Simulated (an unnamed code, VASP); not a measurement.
# Ta3N in VASP and in the unnamed code

Contents of INCAR:

```
SYSTEM = Ta3N
  ALGO = Normal
  EDIFF = 1E-6
  ENCUT = 520
  GGA = PS
  GGA_COMPAT = .FALSE.
  ISIF = 2
  ISMEAR = -1
  LASPH = .TRUE.
  LCHARG = .FALSE.
  LMAXMIX = 4
  LORBIT = 11
  LORBMOM = .TRUE.
  LREAL = .FALSE.
  LSORBIT = .TRUE.
  LWAVE = .FALSE.
  MAGMOM = 0 0 0 0 0 0 0 0 0 0 0 0
  NBANDS = 52
  NELM = 150
  PREC = Accurate
  SIGMA = 0.05
```

KPOINTS

```
k-points
0
G
  8 8 3
  0 0 0
```

File POSCAR:

```
Ta3N
1.0
    3.0322239879      0.0000000000      0.0000000000
   -1.5161119940      2.6259830035      0.0000000000
    0.0000000000      0.0000000000      7.5241370000
Ta N
3 1
Direct
    0.6666666667      0.3333333333      0.8260700000
    0.3333333333      0.6666666667      0.1739300000
    0.0000000000      0.0000000000      0.5000000000
    0.0000000000      0.0000000000      0.0000000000
```

Contents of input.yaml:

```yaml
crystal:
  lattice:
    - [3.0322239879, 0.0, 0.0]
    - [-1.516111994, 2.6259830035, 0.0]
    - [0.0, 0.0, 7.524137]
  atoms:
    - { symbol: Ta, position: [0.6666666667, 0.3333333333, 0.82607] }
    - { symbol: Ta, position: [0.3333333333, 0.6666666667, 0.17393] }
    - { symbol: Ta, position: [0.0, 0.0, 0.5] }
    - { symbol: "N", position: [0.0, 0.0, 0.0] }
kpoints:
  mp_grid: { grid: [8, 8, 3] }
  band_path:
    path:
      - [0.0, 0.0, 0.0]
      - [0.5, 0.0, 0.0]
      - [0.3333333333, 0.3333333333, 0.0]
      - [0.0, 0.0, 0.0]
      - [0.0, 0.0, 0.5]
      - [0.5, 0.0, 0.5]
      - [0.3333333333, 0.3333333333, 0.5]
      - [0.0, 0.0, 0.5]
    npoints: 8
scf:
  occupations: { method: fermi_dirac, width: 0.05 }
hamiltonian:
  xc: pbesol
  pseudopotentials: { kind: all_electron, lapw: { basis_error: 0.002 } }
magnetization:
  noncollinear: true
  spin_orbit: true
output:
  forces: true
  stress: true
  eigenvalues: true
```

Alike in both runs: functional PBEsol; k mesh 8 × 8 × 3; occupations fermi-dirac, width 0.05 eV; non-collinear spin, spin-orbit coupling.

|  | VASP | unnamed code |
| --- | --- | --- |
| version | VASP 6.6.1 | unnamed code |
| potentials or method | VASP PAW PBE potentials, release 64 (Ta_pv, N), cutoff 520 eV | all-electron LAPW, relativistic spinors |
| task | single point | band structure |

|  | VASP | unnamed code | unnamed code less VASP |
| --- | --- | --- | --- |
| pressure (GPa) | -7.7 | -8.3 | -0.65 |
| traceless stress, the component that is largest in VASP (GPa) | -0.29 | -0.27 | +0.020 |
| rms of the force components (eV/Å) | 0.132 | 0.155 | +0.0229 |

VASP's potentials were made for PBE, not for PBEsol. Atom by atom the forces differ by 0.023 eV/Å (rms over components). The unnamed code ran all-electron here, and VASP with PAW potentials.

Noted on the unnamed code's run: the k mesh is thin for a metal, which can move the energy by tens of meV per atom.

Time and hardware:

|  | VASP | unnamed code |
| --- | --- | --- |
| wall time | not given | 7.5 min |
| run on | 1 core | 2 threads |
| processor | Intel Xeon Platinum 8259CL (Skylake/Cascade Lake) | Arm Neoverse V1 |
| launch command | `mpirun -np 1 vasp_ncl > vasp.out` | `dft run input.yaml --threads 2 --pin off --max-ram 8192MiB --backend cpu --events-out ev --progress --plain --runs-dir out` |

Each time is that of a single run on a shared host, so it is rough. A run may also have computed things that aren't shown. The unnamed code was a development build.
